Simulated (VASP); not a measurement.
# InAs in VASP: further runs

InAs is run at these levels: PBE+D3(BJ); tasks: single point.

All numbers are computed with VASP 6.6.1; they aren't measurements. Logs are shortened: lines on timing, memory, paths and dates and some standing lists are left out, and cuts for length are marked.

### 1 The cell of the first run

The cell holds a slab with vacuum, 2 atoms: a = 4.286 Å, b = 4.286 Å, c = 28.000 Å, α = 90.00°, β = 90.00°, γ = 120.00°.

### 2 Single point, PBE+D3(BJ)

INCAR

```
  PREC = Accurate
  ENCUT = 400
  EDIFF = 1E-6
  ISMEAR = 0
  SIGMA = 0.01
  LREAL = F
  LASPH = T
  NELM = 120
  ALGO = Normal
  ISIF = 2
  LWAVE = F
  LCHARG = T
  LDIPOL = T
  IDIPOL = 3
  DIPOL = 0.5 0.5 0.500
  GGA = PE
  IVDW = 12
  LELF = T
  LVHAR = T
  LVACPOTAV = T
  NBANDS = 16
  GGA_COMPAT = F
  NELMDL = -8
```

KPOINTS

```
regular mesh
0
Gamma
  9 9 1
```

POSCAR

```
InAs
1.0
    4.2860000000      0.0000000000      0.0000000000
   -2.1430000000      3.7117848806      0.0000000000
    0.0000000000      0.0000000000     28.0000000000
In As
1 1
Direct
    0.3333333333      0.6666666667      0.5051250000
    0.6666666667      0.3333333333      0.4948750000
```

Potentials or basis: VASP PAW PBE potentials, release 64 (In_d, As).

The run is started by

```sh
> cat potpaw_PBE.64/In_d/POTCAR potpaw_PBE.64/As/POTCAR > POTCAR
> mpirun -np 1 vasp_std > vasp.out
```

OUTCAR:

```text
PREC = Accurate
   ENCUT = 400
   EDIFF = 1E-6
   ISMEAR = 0
   LREAL = F
   LASPH = T
   NELM = 120
   ISIF = 2
   GGA = PE
   IVDW = 12
   NELMDL = -8
 IVDW          = 12

 ion  position               nearest neighbor table
   1  0.333  0.667  0.505-   2 2.49   2 2.49   2 2.49
   2  0.667  0.333  0.495-   1 2.49   1 2.49   1 2.49

  LATTYP: Found a hexagonal cell.
 ALAT       =     4.2860000000
 C/A-ratio  =     6.5328978068

  Lattice vectors:

 A1 = (   4.2860000000,   0.0000000000,   0.0000000000)
 A2 = (  -2.1430000000,   3.7117848806,   0.0000000000)
 A3 = (   0.0000000000,   0.0000000000,  28.0000000000)

Analysis of symmetry for initial positions (statically):
=====================================================================
 Subroutine PRICEL returns:
 Original cell was already a primitive cell.

 Routine SETGRP: Setting up the symmetry group for a
 hexagonal supercell.

 Subroutine GETGRP returns: Found  6 space group operations
 (whereof  6 operations were pure point group operations)
 out of a pool of 24 trial point group operations.

The static configuration has the point symmetry C_3v.

Analysis of symmetry for dynamics (positions and initial velocities):
=====================================================================
 Subroutine PRICEL returns:
 Original cell was already a primitive cell.

 Routine SETGRP: Setting up the symmetry group for a
 hexagonal supercell.

 Subroutine GETGRP returns: Found  6 space group operations
 (whereof  6 operations were pure point group operations)
 out of a pool of 24 trial point group operations.

The dynamic configuration has the point symmetry C_3v.

 Subroutine INISYM returns: Found  6 space group operations
 (whereof  6 operations are pure point group operations),
 and found     1 'primitive' translations

----------------------------------------------------------------------------------------

                                     Primitive cell

  volume of cell :     445.4439

  direct lattice vectors                    reciprocal lattice vectors
     4.286000000  0.000000000  0.000000000     0.233317779  0.134706082  0.000000000
    -2.143000000  3.711784881  0.000000000     0.000000000  0.269412165  0.000000000
     0.000000000  0.000000000 28.000000000     0.000000000  0.000000000  0.035714286

  length of vectors
     4.286000000  4.286000000 28.000000000     0.269412165  0.269412165  0.035714286

  position of ions in fractional coordinates (direct lattice)
     0.333333333  0.666666667  0.505125000
     0.666666667  0.333333333  0.494875000

  ion indices of the primitive-cell ions
   primitive index   ion index
                 1           1
                 2           2

----------------------------------------------------------------------------------------

 KPOINTS: regular mesh

Automatic generation of k-mesh.
 Grid dimensions read from file:
 generate k-points for:    9    9    1

 Generating k-lattice:

  Cartesian coordinates                     Fractional coordinates (reciprocal lattice)
     0.025924198  0.014967342  0.000000000     0.111111111  0.000000000  0.000000000
     0.000000000  0.029934685  0.000000000     0.000000000  0.111111111  0.000000000
     0.000000000  0.000000000  0.035714286     0.000000000  0.000000000  1.000000000

  Length of vectors
     0.029934685  0.029934685  0.035714286

  Shift w.r.t. Gamma in fractional coordinates (k-lattice)
     0.000000000  0.000000000  0.000000000

 Subroutine IBZKPT returns following result:
 ===========================================

 Found     12 irreducible k-points:

 Following reciprocal coordinates:
            Coordinates               Weight
  0.000000  0.000000  0.000000      1.000000
  0.111111 -0.000000  0.000000      6.000000
  0.222222  0.000000  0.000000      6.000000
  0.333333  0.000000  0.000000      6.000000
  0.444444  0.000000  0.000000      6.000000
  0.111111  0.111111  0.000000      6.000000
  0.222222  0.111111  0.000000     12.000000
  0.333333  0.111111  0.000000     12.000000
  0.444444  0.111111  0.000000      6.000000
  0.222222  0.222222  0.000000      6.000000
  0.333333  0.222222  0.000000     12.000000
  0.333333  0.333333  0.000000      2.000000
   k-points           NKPTS =     12   k-points in BZ     NKDIM =     12   number of bands    NBANDS=     16
   number of dos      NEDOS =    301   number of ions     NIONS =      2
   total plane-waves  NPLWV = 150528
   dimension x,y,z NGX =    28 NGY =   28 NGZ =  192
   dimension x,y,z NGXF=    56 NGYF=   56 NGZF=  384
   ions per type =               1   1
   NGX,Y,Z   is equivalent  to a cutoff of  10.86, 10.86, 11.40 a.u.
   NGXF,Y,Z  is equivalent  to a cutoff of  21.72, 21.72, 22.80 a.u.
 SYSTEM =  unknown system
   PREC   = accura    normal or accurate (medium, high low for compatibility)
   ISTART =      0    job   : 0-new  1-cont  2-samecut
   ICHARG =      2    charge: 1-file 2-atom 10-const
   ISPIN  =      1    spin polarized calculation?
   LNONCOLLINEAR =      F non collinear calculations
   LSORBIT =      F    spin-orbit coupling
   LASPH  =      T    aspherical Exc in radial PAW
   ENCUT  =  400.0 eV  29.40 Ry    5.42 a.u.   6.99  6.99 45.66*2*pi/ulx,y,z
   NELM   =    120;   NELMIN=  2; NELMDL= -8     # of ELM steps
   EDIFF  = 0.1E-05   stopping-criterion for ELM
   LREAL  =      F    real-space projection
   EDIFFG = 0.1E-04   stopping-criterion for IOM
   NSW    =      0    number of steps for IOM
   IBRION =     -1    ionic relax: 0-MD 1-quasi-New 2-CG
   NFREE  =      0    steps in history (QN), initial steepest desc. (CG)
   ISIF   =      2    stress and relaxation
   ISYM   =      2    0-nonsym 1-usesym 2-fastsym
   POTIM  = 0.5000    time-step for ionic-motion
   TEBEG  =    0.0;   TEEND  =   0.0 temperature during run
   PSTRESS=    0.0 pullay stress
   NELECT =      18.0000    total number of electrons
   NUPDOWN=      -1.0000    fix difference up-down
   EMIN   =  10.00;   EMAX   =-10.00  energy-range for DOS
   EFERMI =   0.00;   METHOD = LEGACY
   ISMEAR =     0;   SIGMA  =   0.01  broadening in eV -4-tet -1-fermi 0-gaus
   EFERMI_NEDOS =   21; number of points for ismear=-14 and -15
   IALGO  =     38    algorithm
   IMIX   =      4    mixing-type and parameters
     AMIX     =   0.40;   BMIX     =  1.00
     AMIX_MAG =   1.60;   BMIX_MAG =  1.00
  volume/ion in A,a.u.               =     222.72      1503.00
  Fermi-wavevector in a.u.,A,eV,Ry     =   0.561782  1.061614  4.293989  0.315599
  Thomas-Fermi vector in A             =   1.598225
   LORBIT       =      0    0 simple, 1 ext, 2 COOP (PROOUT), +10 PAW based schemes
   GGA     = PE    functional components
   LHFCALC =     F    Hartree Fock is set to
   AEXX    =    0.0000 exact exchange contribution
   IVDW    =    12    specifies the selected vdW correction
   LEPSILON=     F    determine dielectric tensor
   LRPA    =     F    only Hartree local field effects (RPA)
 non-spin polarized calculation
 Gauss-broadening in eV      SIGMA  =   0.01
  energy-cutoff  :      400.00
  volume of cell :      445.44
 maximum number of plane-waves:      8149
 NGX is ok and might be reduce to    28
   NGX = 13   NGY = 13   NGZ = 91

 dipolmoment           0.000000      0.000000      0.000002 electrons x Angstroem

 number of electron      17.9999986 magnetization

 dipolmoment           0.000000      0.000000     -0.038831 electrons x Angstroem

 Free energy of the ion-electron system (eV)
  ---------------------------------------------------
  ext. energy  EPLUGINS =         0.00000000
  ---------------------------------------------------
  free energy    TOTEN  =        -6.75783232 eV

  energy without entropy =       -6.75783232  energy(sigma->0) =       -6.75783232

 E-fermi :  -3.7634     XC(G=0):  -1.5653

 val. band max:       -3.8535070281   @ k =   0.3333   0.3333   0.0000
 cond. band min:      -3.6095460720   @ k =   0.0000   0.0000   0.0000
 fundamental gap:      0.2439609561
 Fermi energy:        -3.7633978449

 k-point     1 :       0.0000    0.0000    0.0000
  band No.  band energies     occupation
      1     -18.4137      2.00000
      2     -18.2741      2.00000
      3     -18.2741      2.00000
      4     -18.1430      2.00000
      5     -18.1430      2.00000
      6     -14.7198      2.00000
[... 8 lines left out ...]
     15       1.0815      0.00000
     16       1.5355      0.00000

 k-point     2 :       0.1111   -0.0000    0.0000
  band No.  band energies     occupation
      1     -18.4117      2.00000
      2     -18.2721      2.00000
      3     -18.2650      2.00000
      4     -18.1459      2.00000
      5     -18.1431      2.00000
      6     -14.6241      2.00000
[... 8 lines left out ...]
     15       1.3636      0.00000
     16       1.5797      0.00000

 k-point     3 :       0.2222    0.0000    0.0000
  band No.  band energies     occupation
      1     -18.4119      2.00000
      2     -18.2625      2.00000
      3     -18.2421      2.00000
      4     -18.1532      2.00000
      5     -18.1429      2.00000
      6     -14.3502      2.00000
[... 8 lines left out ...]
     15       1.7696      0.00000
     16       2.2572      0.00000

 k-point     4 :       0.3333    0.0000    0.0000
  band No.  band energies     occupation
      1     -18.4192      2.00000
      2     -18.2459      2.00000
      3     -18.2171      2.00000
      4     -18.1610      2.00000
      5     -18.1414      2.00000
      6     -13.9584      2.00000
[... 8 lines left out ...]
     15       2.7977      0.00000
     16       2.8843      0.00000
[... 96 lines left out ...]
 k-point    10 :       0.2222    0.2222    0.0000
  band No.  band energies     occupation
      1     -18.4098      2.00000
      2     -18.2526      2.00000
      3     -18.2060      2.00000
      4     -18.1618      2.00000
      5     -18.1435      2.00000
      6     -13.7528      2.00000
[... 8 lines left out ...]
     15       2.6913      0.00000
     16       2.9334      0.00000

 k-point    11 :       0.3333    0.2222    0.0000
  band No.  band energies     occupation
      1     -18.4079      2.00000
      2     -18.2448      2.00000
      3     -18.2004      2.00000
      4     -18.1636      2.00000
      5     -18.1444      2.00000
      6     -13.4681      2.00000
[... 8 lines left out ...]
     15       3.5398      0.00000
     16       3.6845      0.00000

 k-point    12 :       0.3333    0.3333    0.0000
  band No.  band energies     occupation
      1     -18.4018      2.00000
      2     -18.2454      2.00000
      3     -18.2003      2.00000
      4     -18.1628      2.00000
      5     -18.1470      2.00000
      6     -13.3594      2.00000
[... 8 lines left out ...]
     15       3.5128      0.00000
     16       3.8382      0.00000

------------------------ aborting loop because EDIFF is reached ----------------------------------------

 Edisp (eV)   -0.27570

 E8    (eV) :    -0.1360

  FORCE on cell =-STRESS in cart. coord.  units (eV):
  Direction    XX          YY          ZZ          XY          YZ          ZX
  --------------------------------------------------------------------------------------
  -------------------------------------------------------------------------------------
  Total       2.03649     2.03649     0.10326     0.00000     0.00000     0.00000
  in kB       7.32487     7.32487     0.37139     0.00000     0.00000     0.00000
  external pressure =        5.01 kB  Pullay stress =        0.00 kB

 VOLUME and BASIS-vectors are now :
 -----------------------------------------------------------------------------
  energy-cutoff  :      400.00
  volume of cell :      445.44
      direct lattice vectors                 reciprocal lattice vectors
     4.286000000  0.000000000  0.000000000     0.233317779  0.134706082  0.000000000
    -2.143000000  3.711784881  0.000000000     0.000000000  0.269412165  0.000000000
     0.000000000  0.000000000 28.000000000     0.000000000  0.000000000  0.035714286

 POSITION                                       TOTAL-FORCE (eV/Angst)
 -----------------------------------------------------------------------------------
     -0.00000      2.47452     14.14350         0.000000     -0.000000      0.430917
      2.14300      1.23726     13.85650        -0.000000      0.000000     -0.430917
 -----------------------------------------------------------------------------------
    total drift:                                0.000001      0.000000     -0.000489

  FREE ENERGIE OF THE ION-ELECTRON SYSTEM (eV)
  ---------------------------------------------------
  free  energy   TOTEN  =        -7.0335305642 eV

  energy  without entropy=       -7.0335305642  energy(sigma->0) =       -7.03353056

 vacuum level on the upper side and lower side of the slab         0.925         1.367
```

Run time: 67 s. Hardware: 1 thread of Intel Xeon 6975P-C (Granite Rapids), shared host; peak memory 0.4 GiB.

Results:

| Quantity | Value |
| --- | --- |
| Free energy | -7.0335 eV |
| Largest force | 0.431 eV/Å |
| Band gap on the k mesh | 0.24 eV (least direct gap 0.68 eV) |
| Dispersion energy per atom | -0.138 eV |

Forces on the atoms (eV/Å):
```
In   0.000  0.000  0.431
As   0.000  0.000 -0.431
```

Caveat: spin-orbit coupling is left out, which moves the levels of the heavy elements.

[end of part 1 of 2]
